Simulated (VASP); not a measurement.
Input of a VASP 6.6.1 run:

Contents of POSCAR:

```
BeS
1.0
    0.0000000000      2.4661366100      2.4661366100
    2.4661366100      0.0000000000      2.4661366100
    2.4661366100      2.4661366100      0.0000000000
Be S
1 1
Direct
    0.0000000000      0.0000000000      0.0000000000
    0.2500000000      0.2500000000      0.2500000000
```

Contents of INCAR.step1:

```
ALGO     = Normal         # electronic algorithm
EDIFF    = 1E-4           # SCF threshold, eV
ENCUT    = 520            # plane-wave cutoff, eV
GGA      = PE             # functional
ISMEAR   = -1             # smearing method
LASPH    = True           # aspherical terms in the spheres
LCHARG   = False          # write CHGCAR
LREAL    = False          # projectors in reciprocal space
LWAVE    = True           # write WAVECAR
NELM     = 80             # most SCF steps
PREC     = Accurate       # precision mode
SIGMA    = 0.02           # smearing width, eV
```

Contents of INCAR.step2:

```
ALGO     = Normal         # electronic algorithm
EDIFF    = 1E-6           # SCF threshold, eV
EDIFFG   = -0.01          # ionic threshold
ENCUT    = 520            # plane-wave cutoff, eV
IBRION   = 2              # ionic algorithm
ISIF     = 2              # what is computed and relaxed
ISMEAR   = -1             # smearing method
ISTART   = 1            
LASPH    = True           # aspherical terms in the spheres
LCHARG   = False          # write CHGCAR
LMIXTAU  = True         
LREAL    = False          # projectors in reciprocal space
LWAVE    = False          # write WAVECAR
METAGGA  = R2SCAN         # meta-GGA
NELM     = 80             # most SCF steps
NSW      = 50             # ionic steps
PREC     = Accurate       # precision mode
SIGMA    = 0.02           # smearing width, eV
```

KPOINTS

```
k-points
0
Gamma
  10 10 10
```

Potentials or basis: VASP PAW PBE potentials, release 64 (Be, S).

Command:

```bash
$ cat potpaw_PBE.64/Be/POTCAR potpaw_PBE.64/S/POTCAR > POTCAR
$ cp INCAR.step1 INCAR
$ mpirun -np 1 vasp_std > vasp.out
$ cp INCAR.step2 INCAR
$ mpirun -np 1 vasp_std > vasp.out
```

Q: What does it give for the band gap on the k mesh?

A: 3.68 eV (least direct gap 6.22 eV).

Final structure:
```cif
data_structure
_symmetry_space_group_name_H-M 'P 1'
_symmetry_Int_Tables_number 1
_cell_length_a 3.4876
_cell_length_b 3.4876
_cell_length_c 3.4876
_cell_angle_alpha 60.000
_cell_angle_beta 60.000
_cell_angle_gamma 60.000
_cell_volume 30.00
loop_
_atom_site_label
_atom_site_type_symbol
_atom_site_fract_x
_atom_site_fract_y
_atom_site_fract_z
_atom_site_occupancy
Be1 Be 0.00000 0.00000 0.00000 1
S1 S 0.25000 0.25000 0.25000 1
```

Caveat: the relaxation stopped at its first step, so nothing moved. A k mesh can miss the band edges.

A run of the r2SCAN relaxation behind this (2 atoms in its input) took 24 s (wall time) on one MPI rank of Intel Xeon 6975P-C (Granite Rapids). The host was shared with other jobs.
